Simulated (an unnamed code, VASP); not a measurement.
# WSe2 in VASP and in the unnamed code

```xyz
6
Lattice="3.2855 0.0000 0.0000 -1.6427 2.8453 0.0000 0.0000 0.0000 24.2386" Properties=species:S:1:pos:R:3 pbc="T T T"
Se    0.0000    1.8969    4.5000
Se    0.0000    1.8969    7.8693
Se    0.0000    1.8969   11.8793
Se    0.0000    1.8969   15.2486
W     1.6427    0.9484    6.1847
W    -1.6427    2.8453   13.5640
```

Alike in both runs: task single point; functional PBE; dispersion D3(BJ); k mesh 9 × 9 × 1; occupations gaussian, width 0.05 eV; no spin polarisation.

|  | VASP | unnamed code |
| --- | --- | --- |
| version | VASP 6.6.1 | unnamed code |
| potentials or method | VASP PAW PBE potentials, release 64 (Se, W_sv) | scalar-relativistic, plane waves, PAW |
| plane-wave cutoff (eV) | 520 | 420 |
| valence electrons in the cell | 52 | 92 |

```csv
,VASP,unnamed code,unnamed code less VASP
gap on the k mesh at the Fermi level (eV),1.61,1.61,-0.001
least direct gap on the mesh (eV),1.67,1.67,+0.004
rms of the force components (eV/Å),0.039,0.022,-0.0174
```

VASP's potentials hold 52 valence electrons a cell and the unnamed code's 92, so a difference there can come from the potentials and not from the codes.

Spin-orbit coupling is off throughout.

Time and hardware:

|  | VASP | unnamed code |
| --- | --- | --- |
| wall time | not given | 19 s |
| run on | 1 core | 2 threads |
| processor | Intel Xeon 6975P-C (Granite Rapids) | Arm Neoverse N1 |
| launch command | `mpirun -np 1 vasp_std > vasp.out` | `dft run input.yaml --threads 2 --pin off --max-ram 6144MiB --backend cpu --events-out ev --progress --plain --runs-dir out` |

Each time is that of a single run on a host shared with other jobs, which can slow it. A run may also have computed things that aren't shown. The unnamed code was a development build.
